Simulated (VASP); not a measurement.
# Mg3CdSe2O2 (P6/mmm) in VASP: further runs

Mg3CdSe2O2 is run at these levels: PBE; tasks: single point.

Program: VASP 6.6.1. These are calculated values, not measurements. Logs are shortened: lines on timing, memory, paths and dates and some standing lists are left out, and cuts for length are marked.

### 1 The cell of the first run

The structure is hexagonal, space group P6/mmm (No. 191). Conventional cell: a = 5.312 Å, b = 5.312 Å, c = 7.535 Å, α = 90.00°, β = 90.00°, γ = 120.00°. Within 4.0 Å of Mg (site symmetry -6m2) lie 3 Mg at 3.07 Å and 3 Cd at 3.07 Å and 6 O at 3.63 Å and 2 Se at 3.77 Å. Mg (site symmetry 6/mmm) has 2 O at 1.83 Å within 2.4 Å. Within 2.6 Å of Cd (site symmetry 6/mmm) lie 2 O at 1.93 Å. Se (site symmetry -6m2) has 3 Se at 3.07 Å and 5 Mg at 3.07 to 3.77 Å and 6 O at 3.57 Å within 4.0 Å. O (site symmetry 6mm) has 1 Mg at 1.83 Å and 1 Cd at 1.93 Å within 2.4 Å.

The cell was generated, and may not be a known phase.

### 2 Single point, PBE

File INCAR:

```
  PREC = Accurate
  ENCUT = 600
  EDIFF = 1E-6
  ISMEAR = 0
  SIGMA = 0.15
  LREAL = F
  LASPH = T
  NELM = 120
  ALGO = Normal
  ISIF = 2
  LWAVE = F
  LCHARG = T
  GGA = PE
  LELF = T
  LVHAR = T
  NBANDS = 31
  GGA_COMPAT = F
```

File KPOINTS:

```
Automatic mesh
0
Gamma
  3 3 2
```

File POSCAR:

```
Mg3CdSe2O2
1.0
    5.3122743873      0.0000000030      0.0000000000
   -2.6561371962      4.6005645697      0.0000000000
    0.0000000000      0.0000000000      7.5346784367
Mg Cd Se O
3 1 2 2
Direct
    0.3333333333      0.6666666667      0.0000000000
    0.6666666667      0.3333333333      0.0000000000
    0.0000000000      0.0000000000      0.5000000000
    0.0000000000      0.0000000000      0.0000000000
    0.3333333333      0.6666666667      0.5000000000
    0.6666666667      0.3333333333      0.5000000000
    0.0000000000      0.0000000000      0.7434361281
    0.0000000000      0.0000000000      0.2565638719
```

Potentials or basis: VASP PAW PBE potentials, release 64 (Mg, Cd, Se, O).

Launch:

```
> cat potpaw_PBE.64/Mg/POTCAR potpaw_PBE.64/Cd/POTCAR potpaw_PBE.64/Se/POTCAR potpaw_PBE.64/O/POTCAR > POTCAR
> mpirun -np 1 vasp_std > vasp.out
```

OUTCAR:

```text
PREC = Accurate
   ENCUT = 600
   EDIFF = 1E-6
   ISMEAR = 0
   LREAL = F
   LASPH = T
   NELM = 120
   ISIF = 2
   GGA = PE

 ion  position               nearest neighbor table
   1  0.333  0.667  0.000-   2 3.07   4 3.07   2 3.07   4 3.07   4 3.07   2 3.07
   2  0.667  0.333  0.000-   1 3.07   4 3.07   1 3.07   4 3.07   4 3.07   1 3.07
   3  0.000  0.000  0.500-   7 1.83   8 1.83   5 3.07   6 3.07   5 3.07   6 3.07   6 3.07   5 3.07

   4  0.000  0.000  0.000-   7 1.93   8 1.93   1 3.07   2 3.07   1 3.07   2 3.07   2 3.07   1 3.07

   5  0.333  0.667  0.500-   3 3.07   3 3.07   3 3.07
   6  0.667  0.333  0.500-   3 3.07   3 3.07   3 3.07
   7  0.000  0.000  0.743-   3 1.83   4 1.93
   8  0.000  0.000  0.257-   3 1.83   4 1.93

  LATTYP: Found a hexagonal cell.
 ALAT       =     5.3122743873
 C/A-ratio  =     1.4183526466

  Lattice vectors:

 A1 = (   5.3122743873,   0.0000000030,   0.0000000000)
 A2 = (  -2.6561371962,   4.6005645697,   0.0000000000)
 A3 = (   0.0000000000,   0.0000000000,   7.5346784367)

Analysis of symmetry for initial positions (statically):
=====================================================================
 Subroutine PRICEL returns:
 Original cell was already a primitive cell.

 Routine SETGRP: Setting up the symmetry group for a
 hexagonal supercell.

 Subroutine GETGRP returns: Found 24 space group operations
 (whereof 24 operations were pure point group operations)
 out of a pool of 24 trial point group operations.

The static configuration has the point symmetry D_6h.

Analysis of symmetry for dynamics (positions and initial velocities):
=====================================================================
 Subroutine PRICEL returns:
 Original cell was already a primitive cell.

 Routine SETGRP: Setting up the symmetry group for a
 hexagonal supercell.

 Subroutine GETGRP returns: Found 24 space group operations
 (whereof 24 operations were pure point group operations)
 out of a pool of 24 trial point group operations.

The dynamic configuration has the point symmetry D_6h.

 Subroutine INISYM returns: Found 24 space group operations
 (whereof 24 operations are pure point group operations),
 and found     1 'primitive' translations

----------------------------------------------------------------------------------------

                                     Primitive cell

  volume of cell :     184.1435

  direct lattice vectors                    reciprocal lattice vectors
     5.312274387  0.000000003  0.000000000     0.188243288  0.108682313  0.000000000
    -2.656137196  4.600564570  0.000000000    -0.000000000  0.217364627  0.000000000
     0.000000000  0.000000000  7.534678437     0.000000000  0.000000000  0.132719665

  length of vectors
     5.312274387  5.312274387  7.534678437     0.217364627  0.217364627  0.132719665

  position of ions in fractional coordinates (direct lattice)
     0.333333333  0.666666667  0.000000000
     0.666666667  0.333333333  0.000000000
     0.000000000  0.000000000  0.500000000
     0.000000000  0.000000000  0.000000000
     0.333333333  0.666666667  0.500000000
     0.666666667  0.333333333  0.500000000
     0.000000000  0.000000000  0.743436128
     0.000000000  0.000000000  0.256563872

  ion indices of the primitive-cell ions
   primitive index   ion index
                 1           1
                 2           2
                 3           3
                 4           4
                 5           5
                 6           6
                 7           7
                 8           8

----------------------------------------------------------------------------------------

 KPOINTS: Automatic mesh

Automatic generation of k-mesh.
 Grid dimensions read from file:
 generate k-points for:    3    3    2

 Generating k-lattice:

  Cartesian coordinates                     Fractional coordinates (reciprocal lattice)
     0.062747763  0.036227438  0.000000000     0.333333333  0.000000000  0.000000000
    -0.000000000  0.072454876  0.000000000     0.000000000  0.333333333  0.000000000
     0.000000000  0.000000000  0.066359833     0.000000000  0.000000000  0.500000000

  Length of vectors
     0.072454876  0.072454876  0.066359833

  Shift w.r.t. Gamma in fractional coordinates (k-lattice)
     0.000000000  0.000000000  0.000000000

 Subroutine IBZKPT returns following result:
 ===========================================

 Found      6 irreducible k-points:

 Following reciprocal coordinates:
            Coordinates               Weight
  0.000000  0.000000  0.000000      1.000000
  0.333333  0.000000  0.000000      6.000000
  0.333333  0.333333  0.000000      2.000000
  0.000000  0.000000  0.500000      1.000000
  0.333333  0.000000  0.500000      6.000000
  0.333333  0.333333  0.500000      2.000000
   k-points           NKPTS =      6   k-points in BZ     NKDIM =      6   number of bands    NBANDS=     31
   number of dos      NEDOS =    301   number of ions     NIONS =      8
   total plane-waves  NPLWV = 105840
   dimension x,y,z NGX =    42 NGY =   42 NGZ =   60
   dimension x,y,z NGXF=    84 NGYF=   84 NGZF=  120
   ions per type =               3   1   2   2
   NGX,Y,Z   is equivalent  to a cutoff of  13.14, 13.14, 13.24 a.u.
   NGXF,Y,Z  is equivalent  to a cutoff of  26.29, 26.29, 26.48 a.u.
 SYSTEM =  unknown system
   PREC   = accura    normal or accurate (medium, high low for compatibility)
   ISTART =      0    job   : 0-new  1-cont  2-samecut
   ICHARG =      2    charge: 1-file 2-atom 10-const
   ISPIN  =      1    spin polarized calculation?
   LNONCOLLINEAR =      F non collinear calculations
   LSORBIT =      F    spin-orbit coupling
   LASPH  =      T    aspherical Exc in radial PAW
   ENCUT  =  600.0 eV  44.10 Ry    6.64 a.u.  10.61 10.61 15.05*2*pi/ulx,y,z
   NELM   =    120;   NELMIN=  2; NELMDL= -5     # of ELM steps
   EDIFF  = 0.1E-05   stopping-criterion for ELM
   LREAL  =      F    real-space projection
   EDIFFG = 0.1E-04   stopping-criterion for IOM
   NSW    =      0    number of steps for IOM
   IBRION =     -1    ionic relax: 0-MD 1-quasi-New 2-CG
   NFREE  =      0    steps in history (QN), initial steepest desc. (CG)
   ISIF   =      2    stress and relaxation
   ISYM   =      2    0-nonsym 1-usesym 2-fastsym
   POTIM  = 0.5000    time-step for ionic-motion
   TEBEG  =    0.0;   TEEND  =   0.0 temperature during run
   PSTRESS=    0.0 pullay stress
   NELECT =      42.0000    total number of electrons
   NUPDOWN=      -1.0000    fix difference up-down
   EMIN   =  10.00;   EMAX   =-10.00  energy-range for DOS
   EFERMI =   0.00;   METHOD = LEGACY
   ISMEAR =     0;   SIGMA  =   0.15  broadening in eV -4-tet -1-fermi 0-gaus
   EFERMI_NEDOS =   21; number of points for ismear=-14 and -15
   IALGO  =     38    algorithm
   IMIX   =      4    mixing-type and parameters
     AMIX     =   0.40;   BMIX     =  1.00
     AMIX_MAG =   1.60;   BMIX_MAG =  1.00
  volume/ion in A,a.u.               =      23.02       155.33
  Fermi-wavevector in a.u.,A,eV,Ry     =   1.000244  1.890186 13.612457  1.000487
  Thomas-Fermi vector in A             =   2.132587
   LORBIT       =      0    0 simple, 1 ext, 2 COOP (PROOUT), +10 PAW based schemes
   GGA     = PE    functional components
   LHFCALC =     F    Hartree Fock is set to
   AEXX    =    0.0000 exact exchange contribution
   IVDW    =     0    specifies the selected vdW correction
   LEPSILON=     F    determine dielectric tensor
   LRPA    =     F    only Hartree local field effects (RPA)
 non-spin polarized calculation
 Gauss-broadening in eV      SIGMA  =   0.15
  energy-cutoff  :      600.00
  volume of cell :      184.14
 maximum number of plane-waves:      6198
 NGX is ok and might be reduce to    42

 number of electron      42.0000005 magnetization

 Free energy of the ion-electron system (eV)
  ---------------------------------------------------
  ext. energy  EPLUGINS =         0.00000000
  ---------------------------------------------------
  free energy    TOTEN  =       -23.81924630 eV

  energy without entropy =      -23.76635865  energy(sigma->0) =      -23.79280248

 E-fermi :   1.1269     XC(G=0):  -8.5406

 val. band max:        1.0825777463   @ k =   0.3333   0.0000   0.5000
 cond. band min:       1.1467572460   @ k =   0.0000   0.0000   0.0000
 fundamental gap:      0.0641794997
 Fermi energy:         1.1268825342

 k-point     1 :       0.0000    0.0000    0.0000
  band No.  band energies     occupation
      1     -16.0154      2.00000
      2     -15.4143      2.00000
      3     -11.6591      2.00000
      4      -9.5833      2.00000
      5      -7.5946      2.00000
      6      -7.4291      2.00000
[... 23 lines left out ...]
     30       6.8268      0.00000
     31       7.5013      0.00000

 k-point     2 :       0.3333    0.0000    0.0000
  band No.  band energies     occupation
      1     -16.0076      2.00000
      2     -15.4113      2.00000
      3     -11.3126      2.00000
      4     -10.1422      2.00000
      5      -7.5871      2.00000
      6      -7.4348      2.00000
[... 23 lines left out ...]
     30       7.5639      0.00000
     31       7.8028      0.00000

 k-point     3 :       0.3333    0.3333    0.0000
  band No.  band energies     occupation
      1     -16.0038      2.00000
      2     -15.4098      2.00000
      3     -10.7756      2.00000
      4     -10.7756      2.00000
      5      -7.5921      2.00000
      6      -7.4173      2.00000
[... 23 lines left out ...]
     30       6.0869      0.00000
     31       7.2290      0.00000

 k-point     4 :       0.0000    0.0000    0.5000
  band No.  band energies     occupation
      1     -15.9244      2.00000
      2     -15.5275      2.00000
      3     -11.6448      2.00000
      4      -9.5829      2.00000
      5      -7.5406      2.00000
      6      -7.4291      2.00000
[... 23 lines left out ...]
     30       7.0116      0.00000
     31       7.7604      0.00000

 k-point     5 :       0.3333    0.0000    0.5000
  band No.  band energies     occupation
      1     -15.9212      2.00000
      2     -15.5177      2.00000
      3     -11.3068      2.00000
      4     -10.1407      2.00000
      5      -7.5048      2.00000
      6      -7.4325      2.00000
[... 23 lines left out ...]
     30       7.6414      0.00000
     31       8.4203      0.00000

 k-point     6 :       0.3333    0.3333    0.5000
  band No.  band energies     occupation
      1     -15.9197      2.00000
      2     -15.5130      2.00000
      3     -10.7750      2.00000
      4     -10.7750      2.00000
      5      -7.4820      2.00000
      6      -7.4177      2.00000
[... 23 lines left out ...]
     30       6.4363      0.00000
     31       7.4608      0.00000

------------------------ aborting loop because EDIFF is reached ----------------------------------------

  FORCE on cell =-STRESS in cart. coord.  units (eV):
  Direction    XX          YY          ZZ          XY          YZ          ZX
  --------------------------------------------------------------------------------------
  -------------------------------------------------------------------------------------
  Total       -0.2042646     -0.2042646      1.1681820     -0.0000000      0.0000000      0.0000000
  in kB       -1.7772452     -1.7772452     10.1640023     -0.0000000      0.0000000      0.0000000
  external PRESSURE =       2.2031706 kB  Pullay stress =       0.0000000 kB

 VOLUME and BASIS-vectors are now :
 -----------------------------------------------------------------------------
  energy-cutoff  :      600.00
  volume of cell :      184.14
      direct lattice vectors                 reciprocal lattice vectors
     5.312274387  0.000000003  0.000000000     0.188243288  0.108682313  0.000000000
    -2.656137196  4.600564570  0.000000000    -0.000000000  0.217364627  0.000000000
     0.000000000  0.000000000  7.534678437     0.000000000  0.000000000  0.132719665

 POSITION                                       TOTAL-FORCE (eV/Angst)
 -----------------------------------------------------------------------------------
     -0.00000      3.06704      0.00000        -0.000000      0.000000      0.000000
      2.65614      1.53352      0.00000        -0.000000      0.000000     -0.000000
      0.00000      0.00000      3.76734        -0.000000      0.000000      0.000000
      0.00000      0.00000      0.00000        -0.000000      0.000000      0.000000
     -0.00000      3.06704      3.76734         0.000000     -0.000000      0.000000
      2.65614      1.53352      3.76734        -0.000000      0.000000      0.000000
      0.00000      0.00000      5.60155        -0.000000      0.000000     -0.323382
      0.00000      0.00000      1.93313         0.000000     -0.000000      0.323382
 -----------------------------------------------------------------------------------
    total drift:                               -0.000000     -0.000000     -0.000000

  FREE ENERGIE OF THE ION-ELECTRON SYSTEM (eV)
  ---------------------------------------------------
  free  energy   TOTEN  =       -23.8192463016 eV

  energy  without entropy=      -23.7663586528  energy(sigma->0) =      -23.79280248
```

It took 38 s on 1 thread of Intel Xeon 8481C, shared host; peak memory 0.34 GiB.

Results:

* Free energy: -23.8192 eV
* Pressure: 0.2 GPa
* Largest force: 0.323 eV/Å
* Band gap on the k mesh: zero (bands 21 and 22 overlap by 0.87 eV)

Forces on the atoms (eV/Å):
```
Mg   0.000  0.000  0.000
Mg   0.000  0.000  0.000
Mg   0.000  0.000  0.000
Cd   0.000  0.000  0.000
Se   0.000  0.000  0.000
Se   0.000  0.000  0.000
O    0.000  0.000 -0.323
O    0.000  0.000  0.323
```

Caveat: the k points lie up to 0.46 Å⁻¹ apart, too coarse for converged energies and pressures of a metal.

(Part 1 of 2 ends here.)

The gap in the log of VASP goes by the Fermi energy; the results here count the filled bands.